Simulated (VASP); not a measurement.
Runs of VASP 6.6.1 on NbSi. The structure is that of space group Pm-3m (No. 221), or close to it. The cells are those of the table. 

```tsv
task	level	cell	cutoff (eV)	screening parameter	gap on the mesh (eV)	pressure (GPa)
relaxation of cell and atoms	PBE-based screened hybrid with 25 % exact exchange	relaxed from a = 3.156 Å, 2 atoms	500	0.3 1/Å	none	0.0
single point	PBEsol-based screened hybrid with 25 % exact exchange	a = 3.156 Å, 2 atoms	400	0.207 1/Å	none	(a)
single point	r2SCAN0	a = 3.156 Å, 2 atoms	440	-	none	-3.1
single point	PBE-based screened hybrid with 25 % exact exchange	a = 3.152 Å, 2 atoms	400	0.3 1/Å	none	-0.7
```

Alike in all rows: potentials or basis VASP PAW PBE potentials, release 64 (Nb_sv, Si); no spin polarisation; k mesh 4 × 4 × 4; smearing fermi-dirac 0.05 eV.

**Question.** Fill in the values left out.

**Answer.** (a) -4.8.

Caveats: all runs use coarse meshes; the PAW data sets were made with another functional, which shifts forces and pressure a little; an odd number of electrons without spin polarisation forces a metal; a magnetic or distorted state may lie lower.

A k mesh can miss the band edges, and the runs leave out spin-orbit coupling on Nb.

A gap of «none» marks levels without a gap at the run's occupations.

Time and hardware: 4 timed runs behind this (inputs of 2 atoms) took 4.4 to 32 min of wall time each, on one MPI rank of Intel Xeon 8259CL. Of these: r2SCAN0 single point, 10 min. Launch command: `mpirun -np 1 vasp_std > vasp.out`. The hosts were shared with other jobs.
